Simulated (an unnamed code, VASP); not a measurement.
**HC6 in VASP and in the unnamed code**

```
C H
1.0
     4.88891    0.00000    0.00000
    -1.22223    8.78428    0.00000
     0.00000    0.00000   22.74730
C H
12 2
Cartesian
  0.0000 0.6802 4.0000
  2.4445 0.6802 4.0000
  1.2222 0.8503 4.6849
  3.6667 0.8503 4.6849
  1.2222 1.1904 6.0546
  3.6667 1.1904 6.0546
  0.0000 1.3569 6.7217
  2.4445 1.3569 6.7217
  0.0000 1.7154 8.1516
  2.4445 1.7154 8.1516
  1.2222 1.8661 8.7473
  3.6667 1.8661 8.7473
  0.0814 1.1306 10.4773
  -0.0814 2.3003 10.4773
```

Alike in both runs: task single point; functional LDA; k mesh 6 × 3 × 1; occupations gaussian, width 0.1 eV; no spin polarisation.

|  | VASP | unnamed code |
| --- | --- | --- |
| version | VASP 6.6.1 | unnamed code |
| potentials or method | VASP PAW LDA potentials, release 64 (C, H) | scalar-relativistic, plane waves, PAW |
| plane-wave cutoff (eV) | 520 | 420 |
| valence electrons in the cell | 50 | 50 |

```tsv
	VASP	unnamed code	unnamed code less VASP
gap on the k mesh at the Fermi level (eV)	0.05	0.05	-0.001
least direct gap on the mesh (eV)	0.05	0.05	-0.001
rms of the force components (eV/Å)	1.176	1.182	+0.0062
```

The unnamed code warns that its potentials were made for another functional, while VASP's fit it. LDA's correlation is that of Perdew and Zunger in VASP and of Perdew and Wang (1992) in the unnamed code. Atom by atom the forces differ by 0.024 eV/Å (rms over components).

How long it took:

|  | VASP | unnamed code |
| --- | --- | --- |
| wall time | not given | 82 s |
| run on | 1 core | 1 thread |
| processor | AMD EPYC 9R45 (Zen 5) | Arm Neoverse N1 |
| launch command | `mpirun -np 1 vasp_std > vasp.out` | `dft run input.yaml --threads 1 --pin off --max-ram 3072MiB --backend cpu --events-out ev --progress --plain --runs-dir out` |

Each run was timed once on a host shared with other jobs, which can slow it. A run may also have computed things that aren't shown. The unnamed code was a development build. These times show the scale of the cost.
